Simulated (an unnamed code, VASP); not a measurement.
MgC18: VASP beside the unnamed code

```
C Mg
1.0
     7.39800    0.00000    0.00000
    -3.69900    6.40686    0.00000
     0.00000    0.00000   11.00000
C Mg
18 1
Direct
  0.99858 0.00182 0.08131
  0.22116 0.11142 0.08123
  0.99858 0.33514 0.08122
  0.22117 0.44476 0.08130
  0.99858 0.66851 0.08117
  0.22117 0.77811 0.08121
  0.33190 0.00182 0.08116
  0.55449 0.11143 0.08118
  0.33191 0.33515 0.08122
  0.55449 0.44476 0.08116
  0.33193 0.66850 0.08122
  0.55450 0.77810 0.08122
  0.66526 0.00181 0.08121
  0.88784 0.11141 0.08122
  0.66524 0.33515 0.08115
  0.88783 0.44476 0.08119
  0.66525 0.66850 0.08125
  0.88784 0.77810 0.08121
  0.71069 0.25073 0.46090
```

Alike in both runs: functional PBE; k mesh 2 × 2 × 1; occupations gaussian, width 0.05 eV; no spin polarisation.

The unnamed code relaxed the structure, and its values are those at the end. VASP's run is a single point on that final structure, the one shown.

```csv
,VASP,unnamed code
version,VASP 6.6.1,unnamed code
potentials or method,"VASP PAW PBE potentials, release 64 (C, Mg)","scalar-relativistic, plane waves, PAW"
plane-wave cutoff (eV),520,420
valence electrons in the cell,74,82
```

The unnamed code gave:

```
rms of the force components (eV/Å) : 0.004
```

**Question.** What did VASP give for the same quantities?

**Answer.** rms of the force components (eV/Å): 0.006.

With one functional, cell and mesh, what is left measures potentials, basis and numerics. VASP's potentials hold 74 valence electrons a cell and the unnamed code's 82, so a difference there can come from the potentials and not from the codes.

The k mesh is coarse, so the values compare programs but aren't converged.

How long it took:

- unnamed code: 109 s of wall time on 1 thread of an Arm Neoverse V1, started by `dft run input.yaml --threads 1 --pin off --max-ram 3072MiB --backend cpu --events-out ev --progress --plain --runs-dir out`.

Each run was timed once on a host shared with other jobs, which can slow it. The unnamed code's time covers its whole relaxation, of 18 steps. The unnamed code was a development build. These times show the scale of the cost.
